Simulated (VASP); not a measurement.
Runs of VASP 6.6.1 on Rh. The structure is that of space group Fm-3m (No. 225), or close to it. The cells are those of the table. 

| task | cell | k mesh | smearing | gap on the mesh (eV) | pressure (GPa) | relaxed volume (Å³/atom) |
| --- | --- | --- | --- | --- | --- | --- |
| single point | a = 2.732 Å, angles 60.0°, 1 atom | 20 × 20 × 20 | gaussian 0.1 eV | none | (b) | - |
| single point | a = 2.654 Å, angles 60.0°, 1 atom | 20 × 20 × 20 | gaussian 0.1 eV | none | 1.0 | - |
| single point | a = 2.681 Å, angles 60.0°, 1 atom | 20 × 20 × 20 | gaussian 0.1 eV | none | -7.8 | - |
| relaxation of cell and atoms | relaxed from a = 2.654 Å, angles 60.0°, 1 atom | 20 × 20 × 20 | fermi-dirac 0.15 eV | none | 0.0 | (a) |
| relaxation of cell and atoms | relaxed from a = 2.684 Å, angles 60.0°, 1 atom | 8 × 8 × 8 | gaussian 0.1 eV | none | -0.3 | 13.31 |

Alike in all rows: level LDA; potentials or basis VASP PAW LDA potentials, release 64 (Rh_pv); no spin polarisation; cutoff (eV) 500.

**Question.** Fill in the values left out.

**Answer.** (a) 13.30; (b) -21.2.

Caveats: the cell stands under tension (at least some runs).

A k mesh can miss the band edges, and the runs leave out spin-orbit coupling on Rh.

A gap of «none» marks levels without a gap at the run's occupations.

Wall time of the runs: LDA single point (3 runs), 14 to 60 s each; LDA cell relaxation (2 runs), 4.2 to 56 s each. They ran on one MPI rank of Intel Xeon (Emerald Rapids) or Intel Xeon 8481C. Launch command: `mpirun -np 1 vasp_std > vasp.out`. This isn't a like-for-like benchmark. The hosts were shared with other jobs.
